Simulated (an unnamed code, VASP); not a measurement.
## One calculation of MgHgO2, two programs

File POSCAR:

```
MgHgO2
1.0
    3.3878496027      0.0000000000      0.0000000000
    0.0000000000      3.3878496027      0.0000000000
    0.0000000000      0.0000000000      5.0394973623
Mg O Hg
1 2 1
Direct
    0.0000000000      0.0000000000      0.0000000000
    0.0000000000      0.5000000000      0.2023172468
    0.5000000000      0.0000000000      0.7976827532
    0.5000000000      0.5000000000      0.5000000000
```

Contents of INCAR.step1:

```
  PREC = Accurate
  ENCUT = 520
  ISMEAR = -1
  SIGMA = 0.02
  LREAL = False
  LASPH = True
  NELM = 80
  NBANDS = 21
  GGA = PE
  ALGO = Normal
  EDIFF = 1E-4
  LWAVE = True
  LCHARG = False
```

Contents of INCAR.step2:

```
  PREC = Accurate
  ENCUT = 520
  EDIFF = 1E-6
  ISMEAR = -1
  SIGMA = 0.02
  LREAL = False
  LASPH = True
  NELM = 80
  ALGO = Normal
  ISIF = 2
  LWAVE = False
  LCHARG = False
  METAGGA = R2SCAN
  LMIXTAU = True
  NBANDS = 21
  ISTART = 1
```

The input KPOINTS:

```
regular mesh
0
Gamma
  6 6 4
```

Input for the unnamed code:

```yaml
crystal:
  lattice:
    - [3.3878496027, 0.0, 0.0]
    - [0.0, 3.3878496027, 0.0]
    - [0.0, 0.0, 5.0394973623]
  atoms:
    - { symbol: Mg, position: [0.0, 0.0, 0.0] }
    - { symbol: O, position: [0.0, 0.5, 0.2023172468] }
    - { symbol: Hg, position: [0.5, 0.5, 0.5] }
    - { symbol: O, position: [0.5, 0.0, 0.7976827532] }
kpoints:
  mp_grid: { grid: [6, 6, 4] }
hamiltonian:
  xc: r2scan
scf:
  occupations: { method: fermi_dirac, width: 0.02 }
  n_extra_bands: 5
output:
  forces: true
  stress: true
  eigenvalues: true
```

Alike in both runs: task single point; functional r2SCAN; k mesh 6 × 6 × 4; occupations fermi-dirac, width 0.02 eV; no spin polarisation.

```csv
,VASP,unnamed code
version,VASP 6.6.1,unnamed code
potentials or method,"VASP PAW PBE potentials, release 64 (Mg, O, Hg)","plane waves, PAW"
plane-wave cutoff (eV),520,500
valence electrons in the cell,26,42
```

```tsv
	VASP	unnamed code	unnamed code less VASP
pressure (GPa)	0.6	0.0	-0.54
rms of the force components (eV/Å)	0.059	0.001	-0.0588
```

VASP's potentials were made for PBE, not for r2SCAN. The functional is the same, so the differences come from potentials, cutoffs and numerics. VASP's potentials hold 26 valence electrons a cell and the unnamed code's 42, so a difference there can come from the potentials and not from the codes.

Spin-orbit coupling is off throughout.

How long it took:

|  | unnamed code | VASP |
| --- | --- | --- |
| wall time | 5.7 s | not given |
| run on | 2 threads | 1 core |
| processor | Arm Neoverse V1 | Intel Xeon Platinum 8259CL (Skylake/Cascade Lake) |
| launch command | `dft run input.yaml --threads 2 --pin off --max-ram 2764MiB --backend cpu --events-out ev --progress --plain --runs-dir out` | `mpirun -np 1 vasp_std > vasp.out` |

Each run was timed once on a shared host, so it is rough. A run may also have computed things that aren't shown. The unnamed code was a development build.
